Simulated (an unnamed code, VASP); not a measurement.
## WS2: VASP beside the unnamed code

```
CELL_PARAMETERS angstrom
3.10655 0.00000 0.00000
-1.55327 2.69035 0.00000
0.00000 0.00000 12.24125
ATOMIC_POSITIONS crystal
W 0.33333 0.66667 0.25000
W 0.66667 0.33333 0.75000
S 0.66667 0.33333 0.37918
S 0.66667 0.33333 0.12082
S 0.33333 0.66667 0.87918
S 0.33333 0.66667 0.62082
```

Change from the starting cell: hydrostatic strain -2.0%.

Alike in both runs: task single point; functional r2SCAN; k mesh 12 × 12 × 2; no spin polarisation.

|  | VASP | unnamed code |
| --- | --- | --- |
| version | VASP 6.6.1 | unnamed code |
| potentials or method | VASP PAW PBE potentials, release 64 (W_sv, S) | plane waves, PAW |
| plane-wave cutoff (eV) | 520 | 500 |
| occupations | gaussian, width 0.01 eV | fixed |
| valence electrons in the cell | 52 | 52 |

The unnamed code gave:

```
gap on the k mesh at the Fermi level (eV)                     : 1.06
pressure (GPa)                                                : 6.8
traceless stress, the component that is largest in VASP (GPa) : -3.73
rms of the force components (eV/Å)                            : 0.026
```

Which values does VASP return?

gap on the k mesh at the Fermi level (eV): 1.08; pressure (GPa): 7.1; traceless stress, the component that is largest in VASP (GPa): -3.79; rms of the force components (eV/Å): 0.014.

VASP's potentials were made for PBE, not for r2SCAN. Atom by atom the forces differ by 0.012 eV/Å (rms over components).

Spin-orbit coupling is off throughout.

Cost of the runs:

|  | VASP | unnamed code |
| --- | --- | --- |
| wall time | not given | 6.8 s |
| run on | 1 core | 2 threads |
| processor | Intel Xeon 6975P-C (Granite Rapids) | AMD EPYC 7R13 (Zen 3) |
| launch command | `mpirun -np 1 vasp_std > vasp.out` | `dft run input.yaml --threads 2 --pin off --max-ram 29491MiB --backend cpu --events-out ev --progress --plain --runs-dir out` |

Each time is that of a single run on a host shared with other jobs, which can slow it. A time includes anything else that the run computed. The unnamed code was a development build.
